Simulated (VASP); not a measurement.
# SnC2 (I4/mmm) in VASP: relaxation of cell and atoms with PBE

Aim: the relaxation of cell and atoms of SnC2 with PBE.

All numbers are computed with VASP 6.6.1; they aren't measurements. Logs are shortened: lines on timing, memory, paths and dates and some standing lists are left out, and cuts for length are marked.

## Step 1: The cell of the first run

Symmetry: I4/mmm, No. 139, tetragonal system. The conventional cell has a = 3.950 Å, b = 3.950 Å, c = 6.500 Å, α = 90.00°, β = 90.00°, γ = 90.00°. Within 3.5 Å of Sn (site symmetry 4/mmm) lie 10 C at 2.64 to 2.86 Å. Within 1.6 Å of C (site symmetry 4mm) lie 1 C at 1.22 Å.

## Step 2: Relaxation of cell and atoms, PBE

File INCAR:

```
SYSTEM = SnC2
ALGO = Normal
EDIFF = 1E-7
EDIFFG = -0.08
ENCUT = 600
GGA = PE
GGA_COMPAT = .False.
IBRION = 2
ISIF = 3
ISMEAR = 0
LASPH = .True.
LCHARG = .False.
LREAL = .False.
LWAVE = .False.
NELM = 120
NELMIN = 4
NSW = 36
PREC = Accurate
SIGMA = 0.2
```

File KPOINTS:

```
k-points
0
Gamma
  7 7 7
  0 0 0
```

File POSCAR:

```
SnC2
1.0
   -1.9750000000      1.9750000000      3.2500000000
    1.9750000000     -1.9750000000      3.2500000000
    1.9750000000      1.9750000000     -3.2500000000
Sn C
1 2
Direct
    0.0000000000      0.0000000000      0.0000000000
    0.4060000000      0.4060000000      0.0000000000
    0.5940000000      0.5940000000      0.0000000000
```

Potentials or basis: VASP PAW PBE potentials, release 64 (Sn_d, C).

Command:

```console
$ cat potpaw_PBE.64/Sn_d/POTCAR potpaw_PBE.64/C/POTCAR > POTCAR
$ mpirun -np 1 vasp_std > vasp.out
```

OUTCAR:

```text
SYSTEM = SnC2
   EDIFF = 1E-7
   EDIFFG = -0.08
   ENCUT = 600
   GGA = PE
   IBRION = 2
   ISIF = 3
   ISMEAR = 0
   LASPH = .True.
   LREAL = .False.
   NELM = 120
   NELMIN = 4
   NSW = 36
   PREC = Accurate

 ion  position               nearest neighbor table
   1  0.000  0.000  0.000-   2 2.64   3 2.64   3 2.86   2 2.86   3 2.86   3 2.86   3 2.86   2 2.86
                             2 2.86   2 2.86
   2  0.406  0.406  0.000-   3 1.22   1 2.64   1 2.86   1 2.86   1 2.86   1 2.86
   3  0.594  0.594  0.000-   2 1.22   1 2.64   1 2.86   1 2.86   1 2.86   1 2.86

  LATTYP: Found a body centered tetragonal cell.
 ALAT       =     3.9500000000
 C/A-ratio  =     1.6455696203

  Lattice vectors:

 A1 = (  -1.9750000000,   1.9750000000,   3.2500000000)
 A2 = (   1.9750000000,  -1.9750000000,   3.2500000000)
 A3 = (   1.9750000000,   1.9750000000,  -3.2500000000)

Analysis of symmetry for initial positions (statically):
=====================================================================
 Subroutine PRICEL returns:
 Original cell was already a primitive cell.

 Routine SETGRP: Setting up the symmetry group for a
 body centered tetragonal supercell.

 Subroutine GETGRP returns: Found 16 space group operations
 (whereof 16 operations were pure point group operations)
 out of a pool of 16 trial point group operations.

The static configuration has the point symmetry D_4h.

Analysis of symmetry for dynamics (positions and initial velocities):
=====================================================================
 Subroutine PRICEL returns:
 Original cell was already a primitive cell.

 Routine SETGRP: Setting up the symmetry group for a
 body centered tetragonal supercell.

 Subroutine GETGRP returns: Found 16 space group operations
 (whereof 16 operations were pure point group operations)
 out of a pool of 16 trial point group operations.

The dynamic configuration has the point symmetry D_4h.

 Subroutine INISYM returns: Found 16 space group operations
 (whereof 16 operations are pure point group operations),
 and found     1 'primitive' translations

----------------------------------------------------------------------------------------

                                     Primitive cell

  volume of cell :      50.7081

  direct lattice vectors                    reciprocal lattice vectors
    -1.975000000  1.975000000  3.250000000     0.000000000  0.253164557  0.153846154
     1.975000000 -1.975000000  3.250000000     0.253164557  0.000000000  0.153846154
     1.975000000  1.975000000 -3.250000000     0.253164557  0.253164557  0.000000000

  length of vectors
     4.285294622  4.285294622  4.285294622     0.296244716  0.296244716  0.358028750

  position of ions in fractional coordinates (direct lattice)
     0.000000000  0.000000000  0.000000000
     0.406000000  0.406000000  0.000000000
     0.594000000  0.594000000  0.000000000

  ion indices of the primitive-cell ions
   primitive index   ion index
                 1           1
                 2           2
                 3           3

----------------------------------------------------------------------------------------

 KPOINTS: k-points

Automatic generation of k-mesh.
 Grid dimensions read from file:
 generate k-points for:    7    7    7

 Generating k-lattice:

  Cartesian coordinates                     Fractional coordinates (reciprocal lattice)
     0.000000000  0.036166365  0.021978022     0.142857143  0.000000000  0.000000000
     0.036166365  0.000000000  0.021978022     0.000000000  0.142857143  0.000000000
     0.036166365  0.036166365  0.000000000     0.000000000  0.000000000  0.142857143

  Length of vectors
     0.042320674  0.042320674  0.051146964

  Shift w.r.t. Gamma in fractional coordinates (k-lattice)
     0.000000000  0.000000000  0.000000000

 Subroutine IBZKPT returns following result:
 ===========================================

 Found     40 irreducible k-points:

 Following reciprocal coordinates:
            Coordinates               Weight
  0.000000  0.000000  0.000000      1.000000
  0.142857  0.000000  0.000000      8.000000
  0.285714 -0.000000  0.000000      8.000000
  0.428571 -0.000000  0.000000      8.000000
  0.142857  0.142857  0.000000      8.000000
  0.285714  0.142857  0.000000     16.000000
[... 16 lines left out ...]
 -0.142857  0.285714  0.142857      8.000000
 -0.428571  0.428571  0.142857      8.000000
 [... further k-points ...]
   k-points           NKPTS =     40   k-points in BZ     NKDIM =     40   number of bands    NBANDS=     15
   number of dos      NEDOS =    301   number of ions     NIONS =      3
   total plane-waves  NPLWV =  46656
   dimension x,y,z NGX =    36 NGY =   36 NGZ =   36
   dimension x,y,z NGXF=    72 NGYF=   72 NGZF=   72
   ions per type =               1   2
   NGX,Y,Z   is equivalent  to a cutoff of  13.97, 13.97, 13.97 a.u.
   NGXF,Y,Z  is equivalent  to a cutoff of  27.93, 27.93, 27.93 a.u.
 SYSTEM =  SnC2
   PREC   = accura    normal or accurate (medium, high low for compatibility)
   ISTART =      0    job   : 0-new  1-cont  2-samecut
   ICHARG =      2    charge: 1-file 2-atom 10-const
   ISPIN  =      1    spin polarized calculation?
   LNONCOLLINEAR =      F non collinear calculations
   LSORBIT =      F    spin-orbit coupling
   LASPH  =      T    aspherical Exc in radial PAW
   ENCUT  =  600.0 eV  44.10 Ry    6.64 a.u.   8.56  8.56  8.56*2*pi/ulx,y,z
   NELM   =    120;   NELMIN=  4; NELMDL= -5     # of ELM steps
   EDIFF  = 0.1E-06   stopping-criterion for ELM
   LREAL  =      F    real-space projection
   EDIFFG = -.8E-01   stopping-criterion for IOM
   NSW    =     36    number of steps for IOM
   IBRION =      2    ionic relax: 0-MD 1-quasi-New 2-CG
   NFREE  =      1    steps in history (QN), initial steepest desc. (CG)
   ISIF   =      3    stress and relaxation
   ISYM   =      2    0-nonsym 1-usesym 2-fastsym
   POTIM  = 0.5000    time-step for ionic-motion
   TEBEG  =    0.0;   TEEND  =   0.0 temperature during run
   PSTRESS=    0.0 pullay stress
   NELECT =      22.0000    total number of electrons
   NUPDOWN=      -1.0000    fix difference up-down
   EMIN   =  10.00;   EMAX   =-10.00  energy-range for DOS
   EFERMI =   0.00;   METHOD = LEGACY
   ISMEAR =     0;   SIGMA  =   0.20  broadening in eV -4-tet -1-fermi 0-gaus
   EFERMI_NEDOS =   21; number of points for ismear=-14 and -15
   IALGO  =     38    algorithm
   IMIX   =      4    mixing-type and parameters
     AMIX     =   0.40;   BMIX     =  1.00
     AMIX_MAG =   1.60;   BMIX_MAG =  1.00
  volume/ion in A,a.u.               =      16.90       114.07
  Fermi-wavevector in a.u.,A,eV,Ry     =   1.239338  2.342010 20.897997  1.535959
  Thomas-Fermi vector in A             =   2.373826
   LORBIT       =      0    0 simple, 1 ext, 2 COOP (PROOUT), +10 PAW based schemes
   GGA     = PE    functional components
   LHFCALC =     F    Hartree Fock is set to
   AEXX    =    0.0000 exact exchange contribution
   IVDW    =     0    specifies the selected vdW correction
   LEPSILON=     F    determine dielectric tensor
   LRPA    =     F    only Hartree local field effects (RPA)
 conjugate gradient relaxation of ions
 non-spin polarized calculation
 Gauss-broadening in eV      SIGMA  =   0.20
  energy-cutoff  :      600.00
  volume of cell :       50.71
 maximum number of plane-waves:      1709
 NGX is ok and might be reduce to    36
   NGX = 17   NGY = 17   NGZ = 17

--------------------------------------- Ionic step        1  -------------------------------------------

 number of electron      22.0000005 magnetization

 Free energy of the ion-electron system (eV)
  ---------------------------------------------------
  ext. energy  EPLUGINS =         0.00000000
  ---------------------------------------------------
  free energy    TOTEN  =       -18.05799334 eV

  energy without entropy =      -18.05787465  energy(sigma->0) =      -18.05793400

------------------------ aborting loop because EDIFF is reached ----------------------------------------

  FORCE on cell =-STRESS in cart. coord.  units (eV):
  Direction    XX          YY          ZZ          XY          YZ          ZX
  --------------------------------------------------------------------------------------
  -------------------------------------------------------------------------------------
  Total        1.4063636      1.4063636      5.6480575      0.0000000      0.0000000      0.0000000
  in kB       44.4355584     44.4355584    178.4564041      0.0000000      0.0000000      0.0000000
  external PRESSURE =      89.1091736 kB  Pullay stress =       0.0000000 kB
[... 24 lines left out ...]
--------------------------------------- Ionic step        2  -------------------------------------------

 number of electron      22.0000005 magnetization

 E-fermi :   4.0189     XC(G=0):  -9.4905

 val. band max:        3.9510378105   @ k =  -0.2857   0.2857   0.1429
 cond. band min:       4.0478546255   @ k =   0.4286  -0.0000   0.0000
 fundamental gap:      0.0968168149
 Fermi energy:         4.0188580747

 k-point     1 :       0.0000    0.0000    0.0000
  band No.  band energies     occupation
      1     -17.2494      2.00000
      2     -17.2185      2.00000
      3     -17.2087      2.00000
      4     -17.2087      2.00000
      5     -17.2060      2.00000
      6      -8.5391      2.00000
      7      -1.8837      2.00000
      8      -1.3837      2.00000
      9       2.4613      2.00000
     10       2.4613      2.00000
     11       2.8729      2.00000
     12       4.9414      0.00000
     13       4.9414      0.00000
     14       5.6555      0.00000
[... 482 lines left out ...]
  FREE ENERGIE OF THE ION-ELECTRON SYSTEM (eV)
  ---------------------------------------------------
  free  energy   TOTEN  =       -17.6732347083 eV

  energy  without entropy=      -17.6703480228  energy(sigma->0) =      -17.67179137

[... ionic steps 4 to 10 ...]

--------------------------------------- Ionic step       11  -------------------------------------------

 number of electron      21.9999997 magnetization

------------------------ aborting loop because EDIFF is reached ----------------------------------------
[... 69 lines left out ...]
--------------------------------------- Ionic step       13  -------------------------------------------

 number of electron      21.9999997 magnetization

 Free energy of the ion-electron system (eV)
  ---------------------------------------------------
  ext. energy  EPLUGINS =         0.00000000
  ---------------------------------------------------
  free energy    TOTEN  =       -18.19676898 eV

  energy without entropy =      -18.19675657  energy(sigma->0) =      -18.19676277

 E-fermi :   5.2990     XC(G=0):  -9.5109

 val. band max:        4.8345696900   @ k =  -0.1429   0.1429   0.1429
 cond. band min:       5.7927031081   @ k =   0.4286  -0.0000   0.0000
 fundamental gap:      0.9581334182
 Fermi energy:         5.2990398391

 k-point     1 :       0.0000    0.0000    0.0000
  band No.  band energies     occupation
      1     -16.8810      2.00000
      2     -16.8526      2.00000
      3     -16.8088      2.00000
      4     -16.8088      2.00000
      5     -16.7830      2.00000
      6     -10.0404      2.00000
      7      -2.5400      2.00000
      8       0.1645      2.00000
      9       1.5484      2.00000
     10       1.5484      2.00000
     11       4.4751      2.00000
     12       7.5588      0.00000
     13       7.5588      0.00000
     14       7.7148      0.00000
[... 445 lines left out ...]
  FREE ENERGIE OF THE ION-ELECTRON SYSTEM (eV)
  ---------------------------------------------------
  free  energy   TOTEN  =       -18.1967689794 eV

  energy  without entropy=      -18.1967565677  energy(sigma->0) =      -18.19676277

 reached required accuracy - stopping structural energy minimisation
```

It took 2.5 min on 1 thread of Intel Xeon 6975P-C (Granite Rapids), shared host; peak memory 0.23 GiB.

Results:

- Free energy: -18.1968 eV
- Relaxed volume: 18.18 Å³/atom
- Relaxed cell: a = 4.376 Å, b = 4.376 Å, c = 4.376 Å, α = 124.66°, β = 124.66°, γ = 82.10°
- Space group after relaxing (to 0.1 Å): I4/mmm (No. 139)
- Pressure after relaxing: 0.0 GPa
- Largest force after relaxing: 0.018 eV/Å
- Band gap on the k mesh: 0.96 eV (least direct gap 1.58 eV)

Forces in eV/Å, atoms in the order of the input:
```
Sn   0.000  0.000  0.000
C    0.000  0.000 -0.018
C    0.000  0.000  0.018
```

Final structure:
```
Sn C
1.0
    -2.03234    2.03234    3.30035
     2.03234   -2.03234    3.30035
     2.03234    2.03234   -3.30035
Sn C
1 2
Direct
  0.00000 0.00000 0.00000
  0.40370 0.40370 0.00000
  0.59630 0.59630 0.00000
```

Levels at points of the mesh, in eV from the valence-band top:
```
           k point  band 7  band 8  band 9  band 10  band 11  band 12  band 13  band 14  band 15
(0.00, 0.00, 0.00)   -7.37   -4.67   -3.29    -3.29    -0.36     2.72     2.72     2.88     4.38
```

Caveat: spin-orbit coupling is left out, which moves the levels of the heavy elements. A k mesh can miss the band edges.
